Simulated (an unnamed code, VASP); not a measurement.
**Two plane-wave programs on Na2SCl2**

```
Na Cl S
1.0
     4.02738    0.00000    0.00000
     0.00000    4.02738    0.00000
     0.00000    0.00000   19.87761
Na Cl S
2 2 1
Direct
  0.50000 0.50000 0.20123
  0.00000 0.00000 0.34095
  0.00000 0.00000 0.20123
  0.50000 0.50000 0.34600
  0.50000 0.50000 0.56584
```

Alike in both runs: task single point; functional PBE; k mesh 7 × 7 × 1; occupations gaussian, width 0.05 eV; collinear spin.

```csv
,VASP,unnamed code
version,VASP 6.6.1,unnamed code
potentials or method,"VASP PAW PBE potentials, release 64 (Na_pv, Cl, S)","scalar-relativistic, plane waves, PAW"
plane-wave cutoff (eV),520,420
valence electrons in the cell,34,38
```

VASP gave:

| Property | Result |
| --- | --- |
| gap on the k mesh at the Fermi level (eV) | none |
| rms of the force components (eV/Å) | 0.082 |
| net moment per atom (μB) | 0.40 |
| size of the moment on the site where the two differ most (μB) | 1.16 |

**Question.** What did the unnamed code give for the same quantities?

**Answer.** gap on the k mesh at the Fermi level (eV): none; rms of the force components (eV/Å): 0.081; net moment per atom (μB): 0.40; size of the moment on the site where the two differ most (μB): 1.90.

Site moments also hang on the region over which each program counts them. A gap of «none» marks a metal or a gap that the smearing closes. VASP's potentials hold 34 valence electrons a cell and the unnamed code's 38, so a difference there can come from the potentials and not from the codes.

How long it took:

|  | VASP | unnamed code |
| --- | --- | --- |
| wall time | not given | 16 s |
| run on | 1 core | 1 thread |
| processor | Intel Xeon 6975P-C (Granite Rapids) | Intel Xeon 6975P-C (Granite Rapids) |
| launch command | `mpirun -np 1 vasp_std > vasp.out` | `dft run input.yaml --threads 1 --pin off --max-ram 3072MiB --backend cpu --events-out ev --progress --plain --runs-dir out` |

Each time is that of a single run on a host shared with other jobs, which can slow it. A run may also have computed things that aren't shown. The unnamed code was a development build.
